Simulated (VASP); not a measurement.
# Si2Mo (P1) in VASP: single point with PBEsol

Aim: the single point of Si2Mo with PBEsol.

Everything below comes from runs of VASP 6.6.1. Logs are shortened: lines on timing, memory, paths and dates and some standing lists are left out, and cuts for length are marked.

### 1 The cell of the first run

The typed cell holds 3 atoms: a = 4.560 Å, b = 4.487 Å, c = 4.594 Å, α = 139.81°, β = 141.51°, γ = 55.88°.

### 2 Single point, PBEsol (atoms moved at random and the cell strained at random)

Contents of INCAR:

```
SYSTEM = Si2Mo
PREC = Accurate
ENCUT = 520
EDIFF = 1E-7
ISMEAR = 0
SIGMA = 0.15
LREAL = .FALSE.
LASPH = .TRUE.
NELM = 100
ALGO = Fast
ISIF = 2
LWAVE = .FALSE.
LCHARG = .FALSE.
GGA = PS
NBANDS = 18
```

Contents of KPOINTS:

```
Automatic mesh
0
G
  14 14 14
  0 0 0
```

Contents of POSCAR:

```
Si2Mo
1.0
   -1.5667287244      1.4832680247      4.0175780842
    1.4824015302     -1.4621597934      3.9745746457
    1.6382838136      1.5337148826     -4.0089687717
Si Mo
2 1
Direct
    0.2479256484      0.3386796580     -0.0709572670
    0.7057462565      0.6866257794      0.0525598715
    0.0463280951     -0.0253054375      0.0183973956
```

Potentials or basis: VASP PAW PBE potentials, release 64 (Si, Mo_sv).

On the command line:

```sh
$ cat potpaw_PBE.64/Si/POTCAR potpaw_PBE.64/Mo_sv/POTCAR > POTCAR
$ mpirun -np 1 vasp_std > vasp.out
```

OUTCAR:

```text
SYSTEM = Si2Mo
   PREC = Accurate
   ENCUT = 520
   EDIFF = 1E-7
   ISMEAR = 0
   LREAL = .FALSE.
   LASPH = .TRUE.
   NELM = 100
   ISIF = 2
   GGA = PS

 ion  position               nearest neighbor table
   1  0.248  0.339  0.929-   3 2.24   2 2.32   2 2.33   3 2.50   3 2.64   2 2.66   2 2.75   3 2.79
                             2 2.81   3 2.85
   2  0.706  0.687  0.053-   1 2.32   1 2.33   3 2.44   3 2.54   3 2.59   3 2.65   3 2.66   1 2.66
                             1 2.75   1 2.81
   3  0.046  0.975  0.018-   1 2.24   2 2.44   1 2.50   2 2.54   2 2.59   1 2.64   2 2.65   2 2.66
                             1 2.79   1 2.85

  LATTYP: Found a triclinic cell.
 ALAT       =     3.0178436199
 B/A-ratio  =     1.4048590727
 C/A-ratio  =     1.5075355779
 COS(alpha) =     0.0006581047
 COS(beta)  =     0.3522553952
 COS(gamma) =     0.6775127470

  Lattice vectors:

 A1 = (   0.0715550892,   3.0169829073,   0.0086093125)
 A2 = (  -3.0491302546,   2.9454278181,   0.0430034385)
 A3 = (   1.5539566194,   1.5548231139,   3.9831839582)

Analysis of symmetry for initial positions (statically):
=====================================================================
 Subroutine PRICEL returns:
 Original cell was already a primitive cell.

 Routine SETGRP: Setting up the symmetry group for a
 triclinic supercell.

 Subroutine GETGRP returns: Found  1 space group operations
 (whereof  1 operations were pure point group operations)
 out of a pool of  2 trial point group operations.

The static configuration has the point symmetry C_1 .

Analysis of symmetry for dynamics (positions and initial velocities):
=====================================================================
 Subroutine PRICEL returns:
 Original cell was already a primitive cell.

 Routine SETGRP: Setting up the symmetry group for a
 triclinic supercell.

 Subroutine GETGRP returns: Found  1 space group operations
 (whereof  1 operations were pure point group operations)
 out of a pool of  2 trial point group operations.

The dynamic configuration has the point symmetry C_1 .

 Subroutine INISYM returns: Found  1 space group operations
 (whereof  1 operations are pure point group operations),
[... 92 lines left out ...]
   ISPIN  =      1    spin polarized calculation?
   LNONCOLLINEAR =      F non collinear calculations
   LSORBIT =      F    spin-orbit coupling
   LASPH  =      T    aspherical Exc in radial PAW
   ENCUT  =  520.0 eV  38.22 Ry    6.18 a.u.   8.48  8.34  8.54*2*pi/ulx,y,z
   NELM   =    100;   NELMIN=  2; NELMDL= -5     # of ELM steps
   EDIFF  = 0.1E-06   stopping-criterion for ELM
   LREAL  =      F    real-space projection
   EDIFFG = 0.1E-05   stopping-criterion for IOM
   NSW    =      0    number of steps for IOM
   IBRION =     -1    ionic relax: 0-MD 1-quasi-New 2-CG
   NFREE  =      0    steps in history (QN), initial steepest desc. (CG)
   ISIF   =      2    stress and relaxation
   ISYM   =      2    0-nonsym 1-usesym 2-fastsym
   POTIM  = 0.5000    time-step for ionic-motion
   TEBEG  =    0.0;   TEEND  =   0.0 temperature during run
   PSTRESS=    0.0 pullay stress
   NELECT =      22.0000    total number of electrons
   NUPDOWN=      -1.0000    fix difference up-down
   EMIN   =  10.00;   EMAX   =-10.00  energy-range for DOS
   EFERMI =   0.00;   METHOD = LEGACY
   ISMEAR =     0;   SIGMA  =   0.15  broadening in eV -4-tet -1-fermi 0-gaus
   EFERMI_NEDOS =   21; number of points for ismear=-14 and -15
   IALGO  =     68    algorithm
   IMIX   =      4    mixing-type and parameters
     AMIX     =   0.40;   BMIX     =  1.00
     AMIX_MAG =   1.60;   BMIX_MAG =  1.00
  volume/ion in A,a.u.               =      12.53        84.57
  Fermi-wavevector in a.u.,A,eV,Ry     =   1.369285  2.587573 25.510113  1.874940
  Thomas-Fermi vector in A             =   2.495174
   LORBIT       =      0    0 simple, 1 ext, 2 COOP (PROOUT), +10 PAW based schemes
   GGA     = PS    functional components
   LHFCALC =     F    Hartree Fock is set to
   AEXX    =    0.0000 exact exchange contribution
   IVDW    =     0    specifies the selected vdW correction
   LEPSILON=     F    determine dielectric tensor
   LRPA    =     F    only Hartree local field effects (RPA)
 non-spin polarized calculation
 RMM-DIIS sequential band-by-band and
 Gauss-broadening in eV      SIGMA  =   0.15
  energy-cutoff  :      520.00
  volume of cell :       37.60
 maximum number of plane-waves:      1030
 NGX is ok and might be reduce to    36

 number of electron      22.0000000 magnetization

 Free energy of the ion-electron system (eV)
  ---------------------------------------------------
  ext. energy  EPLUGINS =         0.00000000
  ---------------------------------------------------
  free energy    TOTEN  =       -23.89421109 eV

  energy without entropy =      -23.88879832  energy(sigma->0) =      -23.89150470

 E-fermi :  13.3501     XC(G=0): -12.8132

 val. band max:       13.3464570359   @ k =  -0.2857   0.4286   0.3571
 cond. band min:      13.3553106833   @ k =  -0.4286  -0.3571   0.2143
 fundamental gap:      0.0088536473
 Fermi energy:        13.3500866300

 k-point     1 :       0.0000    0.0000    0.0000
  band No.  band energies     occupation
      1     -47.2662      2.00000
      2     -21.6435      2.00000
      3     -21.4034      2.00000
      4     -21.2049      2.00000
      5      -0.9499      2.00000
      6       6.4910      2.00000
[... 481 lines left out ...]
      5      -0.4379      2.00000
      6       6.2351      2.00000
[... 10 lines left out ...]
     17      20.1521      0.00000
     18      20.9664      0.00000

 [... further k-points ...]

------------------------ aborting loop because EDIFF is reached ----------------------------------------

  FORCE on cell =-STRESS in cart. coord.  units (eV):
  Direction    XX          YY          ZZ          XY          YZ          ZX
  --------------------------------------------------------------------------------------
  -------------------------------------------------------------------------------------
  Total        7.3439093      7.0257905      2.3763069     -3.3541188     -0.5864017      2.1594108
  in kB      312.9478198    299.3917469    101.2621511   -142.9298936    -24.9884823     92.0195070
  external PRESSURE =     237.8672393 kB  Pullay stress =       0.0000000 kB

 VOLUME and BASIS-vectors are now :
 -----------------------------------------------------------------------------
  energy-cutoff  :      520.00
  volume of cell :       37.60
      direct lattice vectors                 reciprocal lattice vectors
    -1.566728724  1.483268025  4.017578084    -0.006226679  0.331250278  0.124182163
     1.482401530 -1.462159793  3.974574646     0.322042680 -0.008004835  0.128541828
     1.638283814  1.533714883 -4.008968772     0.313039730  0.324025484  0.002447170

 POSITION                                       TOTAL-FORCE (eV/Angst)
 -----------------------------------------------------------------------------------
      1.63566      1.29742     -1.38234        -1.662578      3.850084     -0.146541
     -0.00175      0.12347      5.35373        -0.797893     -1.215730     -1.221255
      1.40245     -1.32823      3.98637         2.460471     -2.634354      1.367796
 -----------------------------------------------------------------------------------
    total drift:                                0.000105     -0.000036      0.000006

  FREE ENERGIE OF THE ION-ELECTRON SYSTEM (eV)
  ---------------------------------------------------
  free  energy   TOTEN  =       -23.8942110857 eV

  energy  without entropy=      -23.8887983210  energy(sigma->0) =      -23.89150470
```

stdout:

```text
POSCAR found type information on POSCAR SiMo
 POSCAR found :  2 types and       3 ions
 scaLAPACK will be used
 -----------------------------------------------------------------------------
|                                                                             |
|                                                                             |
|     You enforced a specific xc type in the INCAR file but a different       |
|     I HOPE YOU KNOW WHAT YOU ARE DOING!                                     |
|                                                                             |
 -----------------------------------------------------------------------------

 LDA part: xc-table for (Slater+PW92), standard interpolation
 POSCAR, INCAR and KPOINTS ok, starting setup
 FFT: planning ... GRIDC
 FFT: planning ... GRID_SOFT
 FFT: planning ... GRID
 WAVECAR not read
 entering main loop
```

It took 24 min on 1 thread of Oxide Virtual Turin-like, shared host; peak memory 0.89 GiB.

Results:

```yaml
Free_energy: -23.8942 eV
Pressure: 23.8 GPa
Largest_force: 4.196 eV/Å
Band_gap_on_the_k_mesh: zero (bands 11 and 12 overlap by 1.11 eV)
```

Forces on the atoms (eV/Å):
```
Si  -1.663  3.850 -0.147
Si  -0.798 -1.216 -1.221
Mo   2.460 -2.634  1.368
```

Caveat: the cell differs from its parent crystal (atoms moved at random and the cell strained at random); the stress differs along the axes, from 10 to 31 GPa; the PAW data sets were made with another functional, which shifts forces and pressure a little.
